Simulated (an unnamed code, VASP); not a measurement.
**Two plane-wave programs on LiCl**

```
Li Cl
1.0
     0.00000    2.89841    2.89841
     2.89841    0.00000    2.89841
     2.89841    2.89841    0.00000
Li Cl
1 1
Direct
  0.00000 0.00000 0.00000
  0.50000 0.50000 0.50000
```

Alike in both runs: task single point; functional PBE; k mesh 6 × 6 × 6; occupations gaussian, width 0.1 eV; no spin polarisation.

|  | VASP | unnamed code |
| --- | --- | --- |
| version | VASP 6.6.1 | unnamed code |
| potentials or method | VASP PAW PBE potentials, release 64 (Li_sv, Cl), cutoff 750 eV | scalar-relativistic, plane waves, PAW |
| valence electrons in the cell | 10 | 10 |

The unnamed code gave:

| Quantity | Value |
| --- | --- |
| gap on the k mesh at the Fermi level (eV) | 4.71 |
| least direct gap on the mesh (eV) | 4.71 |
| pressure (GPa) | -5.2 |

Task: What did VASP give for the same quantities?

Result: gap on the k mesh at the Fermi level (eV): 4.72; least direct gap on the mesh (eV): 4.72; pressure (GPa): -5.3.

Time and hardware:

|  | VASP | unnamed code |
| --- | --- | --- |
| wall time | not given | 0.46 s |
| run on | 1 core | 1 thread |
| processor | Intel Xeon 8259CL | not recorded |
| launch command | `mpirun -np 1 vasp_std > vasp.out` | `dft run input.yaml --threads 1 --pin off --max-ram 1331MiB --backend cpu --events-out ev --progress --plain --runs-dir out` |

Each time is that of a single run on a shared host, so it is rough. A time includes anything else that the run computed. The unnamed code was a development build. These times show the scale of the cost.
